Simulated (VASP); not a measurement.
# B9H2N9 in VASP: further runs

B9H2N9 is run at these levels: LDA; tasks: single point, relaxation of the atoms.

Program: VASP 6.6.1. These are calculated values, not measurements. Logs are shortened: lines on timing, memory, paths and dates and some standing lists are left out, and cuts for length are marked.

## Step 1: The cell of the first run

The cell holds a slab with vacuum, 20 atoms: a = 7.530 Å, b = 7.530 Å, c = 12.000 Å, α = 90.00°, β = 90.00°, γ = 120.00°.

## Step 2: Single point, LDA

File INCAR:

```
SYSTEM = B9H2N9
PREC = Accurate
ENCUT = 520
EDIFF = 1E-6
ISMEAR = 0
SIGMA = 0.02
LREAL = Auto
LASPH = .True.
NELM = 100
ALGO = Normal
ISIF = 2
LWAVE = .False.
LCHARG = .True.
GGA = CA
LELF = .True.
LVHAR = .True.
NBANDS = 53
```

File KPOINTS:

```
regular mesh
0
Gamma
  2 2 1
  0 0 0
```

File POSCAR:

```
B9H2N9
1.0
    7.5300000000      0.0000000000      0.0000000000
   -3.7650000000      6.5211710000      0.0000000000
    0.0000000000      0.0000000000     12.0000000000
B N H
9 9 2
Direct
    0.0058501574      0.0128142479      0.0726821981
    0.0058234334      0.3461155819      0.0728460233
    0.0058538001      0.6794506930      0.0728308580
    0.3391959556      0.0128724751      0.0728689560
    0.3390777845      0.3460177536      0.0730638996
    0.3391389529      0.6794428562      0.0728448139
    0.6724938247      0.0128194115      0.0726891919
    0.6724739334      0.3460441854      0.0730361791
    0.6725457797      0.6795589550      0.0728769555
    0.2280553538      0.1239141155      0.0727150857
    0.2280660238      0.4572095319      0.0729351753
    0.2280601051      0.7905803566      0.0728601794
    0.5613871959      0.1239248947      0.0727249738
    0.5613833379      0.4572534571      0.0732256905
    0.5613836698      0.7905687471      0.0727313272
    0.8947116363      0.1238967417      0.0727041410
    0.8946807090      0.4572140649      0.0729140137
    0.8947133066      0.7905627529      0.0727291680
    0.4905965456      0.3168443831      0.2856037886
    0.4328184943      0.2106051949      0.3131167814
```

Potentials or basis: VASP PAW LDA potentials, release 64 (B, N, H).

Command:

```console
$ cat potpaw_LDA.64/B/POTCAR potpaw_LDA.64/N/POTCAR potpaw_LDA.64/H/POTCAR > POTCAR
$ mpirun -np 1 vasp_std > vasp.out
```

OUTCAR:

```text
SYSTEM = B9H2N9
   PREC = Accurate
   ENCUT = 520
   EDIFF = 1E-6
   ISMEAR = 0
   LREAL = Auto
   LASPH = .True.
   NELM = 100
   ISIF = 2
   GGA = CA

 ion  position               nearest neighbor table
   1  0.006  0.013  0.073-  10 1.45  16 1.45  18 1.45
   2  0.006  0.346  0.073-  16 1.45  17 1.45  11 1.45
   3  0.006  0.679  0.073-  12 1.45  17 1.45  18 1.45
   4  0.339  0.013  0.073-  10 1.45  13 1.45  12 1.45
   5  0.339  0.346  0.073-  10 1.45  11 1.45  14 1.45
   6  0.339  0.679  0.073-  12 1.45  11 1.45  15 1.45
[... 10 lines left out ...]
  17  0.895  0.457  0.073-   8 1.45   3 1.45   2 1.45
  18  0.895  0.791  0.073-   9 1.45   1 1.45   3 1.45
  19  0.491  0.317  0.286-  20 0.77
  20  0.433  0.211  0.313-  19 0.77

  LATTYP: Found a hexagonal cell.
 ALAT       =     7.5300000000
 C/A-ratio  =     1.5936254980

  Lattice vectors:

 A1 = (   7.5300000000,   0.0000000000,   0.0000000000)
 A2 = (  -3.7650000000,   6.5211710000,   0.0000000000)
 A3 = (   0.0000000000,   0.0000000000,  12.0000000000)

Analysis of symmetry for initial positions (statically):
=====================================================================
 Subroutine PRICEL returns:
 Original cell was already a primitive cell.

 Routine SETGRP: Setting up the symmetry group for a
 hexagonal supercell.

 Subroutine GETGRP returns: Found  1 space group operations
 (whereof  1 operations were pure point group operations)
 out of a pool of 24 trial point group operations.

The static configuration has the point symmetry C_1 .

Analysis of symmetry for dynamics (positions and initial velocities):
=====================================================================
 Subroutine PRICEL returns:
 Original cell was already a primitive cell.

 Routine SETGRP: Setting up the symmetry group for a
 hexagonal supercell.

 Subroutine GETGRP returns: Found  1 space group operations
 (whereof  1 operations were pure point group operations)
 out of a pool of 24 trial point group operations.

The dynamic configuration has the point symmetry C_1 .

 Subroutine INISYM returns: Found  1 space group operations
 (whereof  1 operations are pure point group operations),
 and found     1 'primitive' translations

----------------------------------------------------------------------------------------
[... 110 lines left out ...]
   EDIFFG = 0.1E-04   stopping-criterion for IOM
   NSW    =      0    number of steps for IOM
   IBRION =     -1    ionic relax: 0-MD 1-quasi-New 2-CG
   NFREE  =      0    steps in history (QN), initial steepest desc. (CG)
   ISIF   =      2    stress and relaxation
   ISYM   =      2    0-nonsym 1-usesym 2-fastsym
   POTIM  = 0.5000    time-step for ionic-motion
   TEBEG  =    0.0;   TEEND  =   0.0 temperature during run
   PSTRESS=    0.0 pullay stress
   NELECT =      74.0000    total number of electrons
   NUPDOWN=      -1.0000    fix difference up-down
   EMIN   =  10.00;   EMAX   =-10.00  energy-range for DOS
   EFERMI =   0.00;   METHOD = LEGACY
   ISMEAR =     0;   SIGMA  =   0.02  broadening in eV -4-tet -1-fermi 0-gaus
   EFERMI_NEDOS =   21; number of points for ismear=-14 and -15
   IALGO  =     38    algorithm
   IMIX   =      4    mixing-type and parameters
     AMIX     =   0.40;   BMIX     =  1.00
     AMIX_MAG =   1.60;   BMIX_MAG =  1.00
  volume/ion in A,a.u.               =      29.46       198.82
  Fermi-wavevector in a.u.,A,eV,Ry     =   0.819819  1.549234  9.144526  0.672104
  Thomas-Fermi vector in A             =   1.930692
   LORBIT       =      0    0 simple, 1 ext, 2 COOP (PROOUT), +10 PAW based schemes
   GGA     = CA    functional components
   LHFCALC =     F    Hartree Fock is set to
   AEXX    =    0.0000 exact exchange contribution
   IVDW    =     0    specifies the selected vdW correction
   LEPSILON=     F    determine dielectric tensor
   LRPA    =     F    only Hartree local field effects (RPA)
 non-spin polarized calculation
 Gauss-broadening in eV      SIGMA  =   0.02
  energy-cutoff  :      520.00
  volume of cell :      589.25
 maximum number of plane-waves:     15874
   NGX = 29   NGY = 29   NGZ = 45

 number of electron      74.0000008 magnetization

 Free energy of the ion-electron system (eV)
  ---------------------------------------------------
  ext. energy  EPLUGINS =         0.00000000
  ---------------------------------------------------
  free energy    TOTEN  =      -179.83639761 eV

  energy without entropy =     -179.83639761  energy(sigma->0) =     -179.83639761

 E-fermi :  -3.6288     XC(G=0):  -3.8342

 val. band max:       -3.7765468944   @ k =   0.0000   0.0000   0.0000
 cond. band min:       0.7450727848   @ k =   0.0000   0.0000   0.0000
 fundamental gap:      4.5216196792
 Fermi energy:        -3.6288175235

 k-point     1 :       0.0000    0.0000    0.0000
  band No.  band energies     occupation
      1     -21.1958      2.00000
      2     -19.2645      2.00000
      3     -19.2574      2.00000
      4     -19.2572      2.00000
      5     -19.2541      2.00000
      6     -19.2538      2.00000
[... 197 lines left out ...]
     48       3.5036      0.00000
     49       3.8030      0.00000
 [bands above 49 left out]

------------------------ aborting loop because EDIFF is reached ----------------------------------------

  FORCE on cell =-STRESS in cart. coord.  units (eV):
  Direction    XX          YY          ZZ          XY          YZ          ZX
  --------------------------------------------------------------------------------------
  -------------------------------------------------------------------------------------
  Total       -9.1919113     -9.2097818     -0.2156617      0.0037067     -0.0013235      0.0020254
  in kB      -24.9927818    -25.0413716     -0.5863836      0.0100786     -0.0035986      0.0055069
  external PRESSURE =     -16.8735124 kB  Pullay stress =       0.0000000 kB

 VOLUME and BASIS-vectors are now :
 -----------------------------------------------------------------------------
  energy-cutoff  :      520.00
  volume of cell :      589.25
      direct lattice vectors                 reciprocal lattice vectors
     7.530000000  0.000000000  0.000000000     0.132802125  0.076673346  0.000000000
    -3.765000000  6.521171000  0.000000000     0.000000000  0.153346692  0.000000000
     0.000000000  0.000000000 12.000000000     0.000000000  0.000000000  0.083333333

 POSITION                                       TOTAL-FORCE (eV/Angst)
 -----------------------------------------------------------------------------------
     -0.00419      0.08356      0.87219        -0.002613      0.002910      0.004732
     -1.25927      2.25708      0.87415        -0.000140     -0.005985      0.005642
     -2.51405      4.43081      0.87397        -0.008637      0.000187      0.004481
      2.50568      0.08394      0.87443         0.000017      0.001763      0.000627
      1.25050      2.25644      0.87677        -0.003125      0.000371     -0.016428
     -0.00439      4.43076      0.87414         0.005249     -0.001136      0.004034
[... 12 lines left out ...]
      2.50127      2.06620      3.42725         0.000161     -0.000786     -0.014365
      2.46619      1.37339      3.75740         0.000627     -0.000922      0.004819
 -----------------------------------------------------------------------------------
    total drift:                               -0.004718      0.005626      0.000229

  FREE ENERGIE OF THE ION-ELECTRON SYSTEM (eV)
  ---------------------------------------------------
  free  energy   TOTEN  =      -179.8363976111 eV

  energy  without entropy=     -179.8363976111  energy(sigma->0) =     -179.83639761
```

OSZICAR:

```text
N       E                     dE             d eps       ncg     rms          rms(c)
DAV:   1     0.636141931137E+03    0.63614E+03   -0.29596E+04   424   0.110E+03
DAV:   2    -0.852677908863E+02   -0.72141E+03   -0.68994E+03   616   0.273E+02
DAV:   3    -0.195837734625E+03   -0.11057E+03   -0.10977E+03   504   0.117E+02
[... 14 lines left out ...]
DAV:  18    -0.179836371607E+03   -0.29864E-04   -0.22381E-06   432   0.502E-03    0.182E-03
DAV:  19    -0.179836394163E+03   -0.22556E-04   -0.21367E-06   380   0.382E-03    0.481E-04
DAV:  20    -0.179836396216E+03   -0.20527E-05   -0.11897E-07   379   0.116E-03    0.199E-04
DAV:  21    -0.179836397330E+03   -0.11145E-05   -0.84461E-08   329   0.627E-04    0.133E-04
DAV:  22    -0.179836397611E+03   -0.28100E-06   -0.12943E-08   355   0.325E-04
   1 F= -.17983640E+03 E0= -.17983640E+03  d E =-.569667E-26
```

It took 2.1 min on 1 thread of Intel Xeon Platinum 8559C (Emerald Rapids), shared host; peak memory 0.49 GiB.

Results:

```yaml
Free_energy: -179.8364 eV
Largest_force: 0.017 eV/Å
Band_gap_on_the_k_mesh: 4.52 eV, direct
```

Forces in eV/Å, atoms in the order of the input:
```
B   -0.003  0.003  0.005
B    0.000 -0.006  0.006
B   -0.009  0.000  0.004
B    0.000  0.002  0.001
B   -0.003  0.000 -0.016
B    0.005 -0.001  0.004
B    0.001  0.004  0.005
B    0.004 -0.002 -0.014
B    0.001 -0.003 -0.003
N   -0.001 -0.004 -0.002
N   -0.006  0.002  0.004
N    0.000  0.002  0.003
N    0.000 -0.002 -0.002
N    0.001 -0.003  0.002
N   -0.002  0.003  0.005
N    0.001  0.001 -0.001
N    0.005  0.003  0.004
N    0.005  0.003  0.004
H    0.000 -0.001 -0.014
H    0.001 -0.001  0.005
```

Levels at points of the mesh, in eV from the valence-band top:
| k point | band 33 | band 34 | band 35 | band 36 | band 37 | band 38 | band 39 | band 40 | band 41 | band 42 |
| --- | --- | --- | --- | --- | --- | --- | --- | --- | --- | --- |
| (0.00, 0.00, 0.00) | -2.49 | -1.37 | -1.37 | -0.01 | 0.00 | 4.52 | 4.52 | 4.92 | 6.15 | 6.42 |
| (0.50, 0.00, 0.00) | -1.10 | -1.09 | -1.09 | -1.08 | -0.92 | 4.62 | 5.28 | 5.31 | 5.33 | 5.33 |
| (0.00, 0.50, 0.00) | -1.11 | -1.09 | -1.09 | -1.08 | -0.92 | 4.62 | 5.26 | 5.30 | 5.32 | 5.34 |
| (0.50, 0.50, 0.00) | -1.10 | -1.09 | -1.09 | -1.08 | -0.92 | 4.62 | 5.29 | 5.31 | 5.33 | 5.33 |

Caveat: the k points lie up to 0.48 Å⁻¹ apart.

## Step 3: Relaxation of the atoms, LDA

File INCAR:

```
PREC = Accurate
ENCUT = 520
EDIFF = 1E-6
ISMEAR = 0
SIGMA = 0.02
LREAL = Auto
LASPH = T
NELM = 100
ALGO = Normal
ISIF = 2
LWAVE = F
LCHARG = F
IBRION = 2
NSW = 80
EDIFFG = -0.03
```

File KPOINTS:

```
Automatic mesh
0
Gamma
  2 2 1
```

File POSCAR:

```
B9H2N9
1.0
    7.5300000000      0.0000000000      0.0000000000
   -3.7650000000      6.5211710000      0.0000000000
    0.0000000000      0.0000000000     12.0000000000
B N H
9 9 2
Direct
    0.0000000000      0.0000000000      0.0833333000
    0.0000000000      0.3333333000      0.0833333000
    0.0000000000      0.6666667000      0.0833333000
    0.3333333000      0.0000000000      0.0833333000
    0.3333333000      0.3333333000      0.0833333000
    0.3333333000      0.6666667000      0.0833333000
    0.6666667000      0.0000000000      0.0833333000
    0.6666667000      0.3333333000      0.0833333000
    0.6666667000      0.6666667000      0.0833333000
    0.2222222000      0.1111111000      0.0833333000
    0.2222222000      0.4444444000      0.0833333000
    0.2222222000      0.7777778000      0.0833333000
    0.5555556000      0.1111111000      0.0833333000
    0.5555556000      0.4444444000      0.0833333000
    0.5555556000      0.7777778000      0.0833333000
    0.8888889000      0.1111111000      0.0833333000
    0.8888889000      0.4444444000      0.0833333000
    0.8888889000      0.7777778000      0.0833333000
    0.5482611000      0.4384533000      0.2050000000
    0.4800488000      0.3192572000      0.2050000000
```

Potentials or basis: VASP PAW LDA potentials, release 64 (B, N, H).

Command:

```console
$ cat potpaw_LDA.64/B/POTCAR potpaw_LDA.64/N/POTCAR potpaw_LDA.64/H/POTCAR > POTCAR
$ mpirun -np 1 vasp_std > vasp.out
```

Run time: 51 min. Hardware: 1 thread of Intel Xeon Platinum 8559C (Emerald Rapids), shared host; peak memory 0.51 GiB.

Results (log left out):

```yaml
Free_energy: -179.8276 eV
Energy_gained_by_relaxing: 155.1 meV/atom
Ionic_steps: 64
Largest_force_after_relaxing: 0.028 eV/Å
Band_gap_on_the_k_mesh: 4.53 eV, direct
```

Forces on the atoms (eV/Å):
```
B   -0.002 -0.009  0.004
B    0.001 -0.001  0.008
B   -0.012 -0.007  0.004
B    0.003  0.002  0.009
B   -0.019 -0.002  0.000
B    0.010 -0.008  0.000
B   -0.004 -0.011  0.008
B    0.014  0.001 -0.007
B   -0.004  0.024 -0.005
N   -0.013  0.016 -0.008
N    0.012  0.008 -0.005
N    0.001 -0.015  0.016
N    0.014  0.010 -0.004
N    0.010  0.023  0.004
N    0.001  0.003 -0.013
N    0.000 -0.018  0.013
N   -0.005  0.009 -0.011
N   -0.005  0.005 -0.008
H    0.000 -0.018 -0.021
H   -0.001 -0.011  0.017
```

The path:
```tsv
step	energy change (eV)	largest force (eV/Å)	pressure (GPa)
1	0.0000	6.3489	-0.51
3	-1.6414	4.9239	-1.13
5	-2.2856	1.5794	-1.67
7	-2.4900	1.1510	-1.81
9	-2.5949	0.8020	-1.87
11	-2.6869	0.7670	-1.86
13	-2.7843	1.1151	-1.83
15	-2.8658	0.6330	-1.83
17	-2.9143	0.7859	-1.82
19	-2.9453	0.5022	-1.79
21	-3.0004	0.6521	-1.71
23	-3.0467	0.4650	-1.68
25	-3.0667	0.3687	-1.67
27	-3.0761	0.2063	-1.67
29	-3.0812	0.1571	-1.67
31	-3.0837	0.1060	-1.67
33	-3.0848	0.0833	-1.67
35	-3.0857	0.1035	-1.67
37	-3.0869	0.0870	-1.67
39	-3.0872	0.1391	-1.67
41	-3.0890	0.1309	-1.68
43	-3.0895	0.2121	-1.68
45	-3.0917	0.1658	-1.68
47	-3.0938	0.2901	-1.69
49	-3.0962	0.1047	-1.69
51	-3.0977	0.0548	-1.69
53	-3.0982	0.0430	-1.69
55	-3.0987	0.0396	-1.69
57	-3.0991	0.0639	-1.69
59	-3.0998	0.0933	-1.69
61	-3.1005	0.0805	-1.69
63	-3.1011	0.0785	-1.69
64	-3.1013	0.0277	-1.69
```

Final structure:
```cif
data_structure
_symmetry_space_group_name_H-M 'P 1'
_symmetry_Int_Tables_number 1
_cell_length_a 7.5300
_cell_length_b 7.5300
_cell_length_c 12.0000
_cell_angle_alpha 90.000
_cell_angle_beta 90.000
_cell_angle_gamma 120.000
_cell_volume 589.25
loop_
_atom_site_label
_atom_site_type_symbol
_atom_site_fract_x
_atom_site_fract_y
_atom_site_fract_z
_atom_site_occupancy
B1 B 0.00334 0.00579 0.07237 1
B2 B 0.00334 0.33913 0.07244 1
B3 B 0.00339 0.67243 0.07241 1
B4 B 0.33668 0.00578 0.07247 1
B5 B 0.33665 0.33901 0.07219 1
B6 B 0.33667 0.67246 0.07245 1
B7 B 0.67006 0.00582 0.07241 1
B8 B 0.66991 0.33901 0.07226 1
B9 B 0.66997 0.67232 0.07203 1
N1 N 0.22557 0.11683 0.07251 1
N2 N 0.22555 0.45018 0.07249 1
N3 N 0.22559 0.78359 0.07229 1
N4 N 0.55884 0.11685 0.07253 1
N5 N 0.55883 0.45014 0.07150 1
N6 N 0.55893 0.78353 0.07252 1
N7 N 0.89228 0.11695 0.07214 1
N8 N 0.89217 0.45017 0.07260 1
N9 N 0.89222 0.78350 0.07241 1
H1 H 0.51560 0.38113 0.29157 1
H2 H 0.45270 0.27308 0.31641 1
```

Levels at points of the mesh, in eV from the valence-band top:
```
           k point  band 35  band 36  band 37  band 38  band 39  band 40
(0.00, 0.00, 0.00)    -1.37    -0.01     0.00     4.53     4.53     4.91
(0.50, 0.00, 0.00)    -1.09    -1.08    -0.92     4.62     5.30     5.31
(0.00, 0.50, 0.00)    -1.09    -1.08    -0.92     4.63     5.26     5.30
(0.50, 0.50, 0.00)    -1.09    -1.08    -0.92     4.62     5.30     5.32
```

Caveat: the k points lie up to 0.48 Å⁻¹ apart.
